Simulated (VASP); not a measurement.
# CrO2 (P4_2/mnm) in VASP: single point with PBE

Aim: the single point of CrO2 with PBE.

All numbers are computed with VASP 6.6.1; they aren't measurements. Logs are shortened: lines on timing, memory, paths and dates and some standing lists are left out, and cuts for length are marked.

**1. The cell of the first run**

The structure is tetragonal, space group P4_2/mnm (No. 136). Conventional cell: a = 4.444 Å, b = 4.444 Å, c = 2.921 Å, α = 90.00°, β = 90.00°, γ = 90.00°. Cr (site symmetry mmm) has 6 O at 1.91 Å within 2.5 Å. Within 2.5 Å of O (site symmetry m2m) lie 3 Cr at 1.91 Å and 1 O at 2.47 Å.

**2. Single point, PBE, collinear spin, ferromagnetic start**

File INCAR:

```
SYSTEM = CrO2
PREC = Accurate ; ENCUT = 520
EDIFF = 1E-6 ; ISMEAR = 0
SIGMA = 0.1 ; LREAL = .FALSE.
LASPH = .TRUE. ; NELM = 150
ALGO = Normal ; ISIF = 2
LWAVE = .FALSE. ; LCHARG = .FALSE.
ISPIN = 2 ; MAGMOM = 1.92 1.92 0 0 0 0
LORBIT = 11 ; LMAXMIX = 4
GGA = PE ; NBANDS = 37
```

File KPOINTS:

```
Automatic mesh
0
G
  8 8 12
  0 0 0
```

File POSCAR:

```
CrO2
1.0
    4.4436022274      0.0000000000      0.0000000000
    0.0000000000      4.4436022274      0.0000000000
    0.0000000000      0.0000000000      2.9213387722
Cr O
2 4
Direct
    0.0000000000      0.0000000000      0.0000000000
    0.5000000000      0.5000000000      0.5000000000
    0.3035527349      0.3035527349      0.0000000000
    0.1964472651      0.8035527349      0.5000000000
    0.6964472651      0.6964472651      0.0000000000
    0.8035527349      0.1964472651      0.5000000000
```

Potentials or basis: VASP PAW PBE potentials, release 64 (Cr_pv, O).

Started as:

```
cat potpaw_PBE.64/Cr_pv/POTCAR potpaw_PBE.64/O/POTCAR > POTCAR
mpirun -np 1 vasp_std > vasp.out
```

OUTCAR:

```text
SYSTEM = CrO2
   PREC = Accurate
   ENCUT = 520
   EDIFF = 1E-6
   ISMEAR = 0
   LREAL = .FALSE.
   LASPH = .TRUE.
   NELM = 150
   ISIF = 2
   ISPIN = 2
   LORBIT = 11
   GGA = PE

 ion  position               nearest neighbor table
   1  0.000  0.000  0.000-   3 1.91   5 1.91   4 1.91   6 1.91   4 1.91   6 1.91
   2  0.500  0.500  0.500-   4 1.91   6 1.91   5 1.91   3 1.91   3 1.91   5 1.91
   3  0.304  0.304  0.000-   1 1.91   2 1.91   2 1.91
   4  0.196  0.804  0.500-   2 1.91   1 1.91   1 1.91
   5  0.696  0.696  0.000-   1 1.91   2 1.91   2 1.91
   6  0.804  0.196  0.500-   2 1.91   1 1.91   1 1.91

  LATTYP: Found a simple tetragonal cell.
 ALAT       =     4.4436022274
 C/A-ratio  =     0.6574258052

  Lattice vectors:

 A1 = (   4.4436022274,   0.0000000000,   0.0000000000)
 A2 = (   0.0000000000,   4.4436022274,   0.0000000000)
 A3 = (   0.0000000000,   0.0000000000,   2.9213387722)

Analysis of symmetry for initial positions (statically):
=====================================================================
 Subroutine PRICEL returns:
 Original cell was already a primitive cell.

 Routine SETGRP: Setting up the symmetry group for a
 simple tetragonal supercell.

 Subroutine GETGRP returns: Found 16 space group operations
 (whereof  8 operations were pure point group operations)
 out of a pool of 16 trial point group operations.

The static configuration has the point symmetry D_2h.
 The point group associated with its full space group is D_4h.

Analysis of symmetry for dynamics (positions and initial velocities):
=====================================================================
 Subroutine PRICEL returns:
 Original cell was already a primitive cell.

 Routine SETGRP: Setting up the symmetry group for a
 simple tetragonal supercell.

 Subroutine GETGRP returns: Found 16 space group operations
 (whereof  8 operations were pure point group operations)
 out of a pool of 16 trial point group operations.

The dynamic configuration has the point symmetry D_2h.
 The point group associated with its full space group is D_4h.

Analysis of structural, dynamic, and magnetic symmetry:
=====================================================================
 Subroutine PRICEL returns:
 Original cell was already a primitive cell.

 Routine SETGRP: Setting up the symmetry group for a
 simple tetragonal supercell.

 Subroutine GETGRP returns: Found 16 space group operations
 (whereof  8 operations were pure point group operations)
 out of a pool of 16 trial point group operations.

The overall configuration has the point symmetry D_2h.
 The point group associated with its full space group is D_4h.

 Subroutine INISYM returns: Found 16 space group operations
 (whereof  8 operations are pure point group operations),
 and found     1 'primitive' translations

----------------------------------------------------------------------------------------

                                     Primitive cell

  volume of cell :      57.6836

  direct lattice vectors                    reciprocal lattice vectors
     4.443602227  0.000000000  0.000000000     0.225042645  0.000000000  0.000000000
     0.000000000  4.443602227  0.000000000     0.000000000  0.225042645  0.000000000
     0.000000000  0.000000000  2.921338772     0.000000000  0.000000000  0.342308810

  length of vectors
     4.443602227  4.443602227  2.921338772     0.225042645  0.225042645  0.342308810

  position of ions in fractional coordinates (direct lattice)
     0.000000000  0.000000000  0.000000000
     0.500000000  0.500000000  0.500000000
     0.303552735  0.303552735  0.000000000
     0.196447265  0.803552735  0.500000000
     0.696447265  0.696447265  0.000000000
     0.803552735  0.196447265  0.500000000

  ion indices of the primitive-cell ions
   primitive index   ion index
                 1           1
                 2           2
                 3           3
                 4           4
                 5           5
                 6           6

----------------------------------------------------------------------------------------

 KPOINTS: Automatic mesh

Automatic generation of k-mesh.
 Grid dimensions read from file:
[... 47 lines left out ...]
   k-points           NKPTS =    105   k-points in BZ     NKDIM =    105   number of bands    NBANDS=     37
   number of dos      NEDOS =    301   number of ions     NIONS =      6
   total plane-waves  NPLWV =  31104
   dimension x,y,z NGX =    36 NGY =   36 NGZ =   24
   dimension x,y,z NGXF=    72 NGYF=   72 NGZF=   48
   ions per type =               2   4
   NGX,Y,Z   is equivalent  to a cutoff of  13.47, 13.47, 13.66 a.u.
   NGXF,Y,Z  is equivalent  to a cutoff of  26.94, 26.94, 27.32 a.u.
 SYSTEM =  CrO2
   PREC   = accura    normal or accurate (medium, high low for compatibility)
   ISTART =      0    job   : 0-new  1-cont  2-samecut
   ICHARG =      2    charge: 1-file 2-atom 10-const
   ISPIN  =      2    spin polarized calculation?
   LNONCOLLINEAR =      F non collinear calculations
   LSORBIT =      F    spin-orbit coupling
   LASPH  =      T    aspherical Exc in radial PAW
   ENCUT  =  520.0 eV  38.22 Ry    6.18 a.u.   8.26  8.26  5.43*2*pi/ulx,y,z
   NELM   =    150;   NELMIN=  2; NELMDL= -5     # of ELM steps
   EDIFF  = 0.1E-05   stopping-criterion for ELM
   LREAL  =      F    real-space projection
   EDIFFG = 0.1E-04   stopping-criterion for IOM
   NSW    =      0    number of steps for IOM
   IBRION =     -1    ionic relax: 0-MD 1-quasi-New 2-CG
   NFREE  =      0    steps in history (QN), initial steepest desc. (CG)
   ISIF   =      2    stress and relaxation
   ISYM   =      2    0-nonsym 1-usesym 2-fastsym
   POTIM  = 0.5000    time-step for ionic-motion
   TEBEG  =    0.0;   TEEND  =   0.0 temperature during run
   PSTRESS=    0.0 pullay stress
   NELECT =      48.0000    total number of electrons
   NUPDOWN=      -1.0000    fix difference up-down
   EMIN   =  10.00;   EMAX   =-10.00  energy-range for DOS
   EFERMI =   0.00;   METHOD = LEGACY
   ISMEAR =     0;   SIGMA  =   0.10  broadening in eV -4-tet -1-fermi 0-gaus
   EFERMI_NEDOS =   21; number of points for ismear=-14 and -15
   IALGO  =     38    algorithm
   IMIX   =      4    mixing-type and parameters
     AMIX     =   0.40;   BMIX     =  1.00
     AMIX_MAG =   1.60;   BMIX_MAG =  1.00
  volume/ion in A,a.u.               =       9.61        64.88
  Fermi-wavevector in a.u.,A,eV,Ry     =   1.539824  2.909846 32.260212  2.371059
  Thomas-Fermi vector in A             =   2.645998
   LORBIT       =     11    0 simple, 1 ext, 2 COOP (PROOUT), +10 PAW based schemes
   GGA     = PE    functional components
   LHFCALC =     F    Hartree Fock is set to
   AEXX    =    0.0000 exact exchange contribution
   IVDW    =     0    specifies the selected vdW correction
   LEPSILON=     F    determine dielectric tensor
   LRPA    =     F    only Hartree local field effects (RPA)
 spin polarized calculation
 Gauss-broadening in eV      SIGMA  =   0.10
  energy-cutoff  :      520.00
  volume of cell :       57.68
 maximum number of plane-waves:      1575
 NGX is ok and might be reduce to    36

 number of electron      48.0000004 magnetization       3.9998090

 Free energy of the ion-electron system (eV)
  ---------------------------------------------------
  ext. energy  EPLUGINS =         0.00000000
  ---------------------------------------------------
  free energy    TOTEN  =       -50.35732486 eV

  energy without entropy =      -50.35075939  energy(sigma->0) =      -50.35404212

 E-fermi :   5.5117     XC(G=0): -11.8407

 val. band max:        5.5104533551   @ k =   0.3750   0.0000   0.0833
 cond. band min:       5.5156653926   @ k =   0.1250   0.1250   0.1667
 fundamental gap:      0.0052120375
 Fermi energy:         5.5116895278

 spin component 1

 k-point     1 :       0.0000    0.0000    0.0000
  band No.  band energies     occupation
      1     -39.3992      1.00000
      2     -39.3992      1.00000
      3     -39.2756      1.00000
      4     -39.2756      1.00000
      5     -39.2005      1.00000
      6     -39.1873      1.00000
[... 925 lines left out ...]
     35      15.6311      0.00000
     36      15.6311      0.00000

 [... further k-points ...]

 spin component 2

 k-point     1 :       0.0000    0.0000    0.0000
  band No.  band energies     occupation
      1     -37.3729      1.00000
      2     -37.3729      1.00000
      3     -37.0285      1.00000
      4     -37.0285      1.00000
      5     -36.8351      1.00000
      6     -36.8193      1.00000
[... 925 lines left out ...]
     35      15.8405      0.00000
     36      15.8405      0.00000

 [... further k-points ...]

 [bands above 36 left out]

------------------------ aborting loop because EDIFF is reached ----------------------------------------

  FORCE on cell =-STRESS in cart. coord.  units (eV):
  Direction    XX          YY          ZZ          XY          YZ          ZX
  --------------------------------------------------------------------------------------
  -------------------------------------------------------------------------------------
  Total        0.2164483      0.2164483      0.2872151      0.0000000      0.0000000      0.0000000
  in kB        6.0119104      6.0119104      7.9774778      0.0000000      0.0000000      0.0000000
  external PRESSURE =       6.6670996 kB  Pullay stress =       0.0000000 kB

 VOLUME and BASIS-vectors are now :
 -----------------------------------------------------------------------------
  energy-cutoff  :      520.00
  volume of cell :       57.68
      direct lattice vectors                 reciprocal lattice vectors
     4.443602227  0.000000000  0.000000000     0.225042645  0.000000000  0.000000000
     0.000000000  4.443602227  0.000000000     0.000000000  0.225042645  0.000000000
     0.000000000  0.000000000  2.921338772     0.000000000  0.000000000  0.342308810

 POSITION                                       TOTAL-FORCE (eV/Angst)
 -----------------------------------------------------------------------------------
      0.00000      0.00000      0.00000         0.000000      0.000000      0.000000
      2.22180      2.22180      1.46067         0.000000      0.000000      0.000000
      1.34887      1.34887      0.00000        -0.011478     -0.011478     -0.000000
      0.87293      3.57067      1.46067         0.011478     -0.011478      0.000000
      3.09473      3.09473      0.00000         0.011478      0.011478      0.000000
      3.57067      0.87293      1.46067        -0.011478      0.011478      0.000000
 -----------------------------------------------------------------------------------
    total drift:                               -0.000000      0.000000      0.000000

  FREE ENERGIE OF THE ION-ELECTRON SYSTEM (eV)
  ---------------------------------------------------
  free  energy   TOTEN  =       -50.3573248621 eV

  energy  without entropy=      -50.3507593864  energy(sigma->0) =      -50.35404212

 total charge

# of ion       s       p       d       tot
------------------------------------------
    1        0.362   6.455   4.015  10.833
    2        0.362   6.455   4.015  10.833
    3        1.572   3.458   0.000   5.030
    4        1.572   3.458   0.000   5.030
    5        1.572   3.458   0.000   5.030
    6        1.572   3.458   0.000   5.030
--------------------------------------------------
tot          7.011  26.743   8.030  41.785

 magnetization (x)

# of ion       s       p       d       tot
------------------------------------------
    1        0.024   0.031   2.049   2.105
    2        0.024   0.031   2.049   2.105
    3       -0.003  -0.075   0.000  -0.077
    4       -0.003  -0.075   0.000  -0.077
    5       -0.003  -0.075   0.000  -0.077
    6       -0.003  -0.075   0.000  -0.077
--------------------------------------------------
tot          0.037  -0.236   4.099   3.900
```

It took 5.2 min on 1 thread of Intel Xeon (Emerald Rapids), shared host; peak memory 0.41 GiB.

What came out:

* Free energy: -50.3573 eV
* Pressure: 0.7 GPa
* Largest force: 0.016 eV/Å
* Band gap on the k mesh: zero (filled and empty bands overlap)
* Net moment: 4.00 μB per cell
* Site moments: Cr +2.10; O -0.08 μB
* Valence electrons inside the program's atomic spheres: Cr 10.83; O 5.03

Forces in eV/Å, atoms in the order of the input:
```
Cr   0.000  0.000  0.000
Cr   0.000  0.000  0.000
O   -0.011 -0.011  0.000
O    0.011 -0.011  0.000
O    0.011  0.011  0.000
O   -0.011  0.011  0.000
```

Caveat: semilocal functionals often make such compounds metallic where correlation or magnetic order opens a gap, which also shifts bond lengths; the run started ferromagnetic, and an antiferromagnetic order may lie lower in energy. With open d or f shells a metallic result of PBE can be an artefact of self-interaction; +U or a hybrid may open a gap.
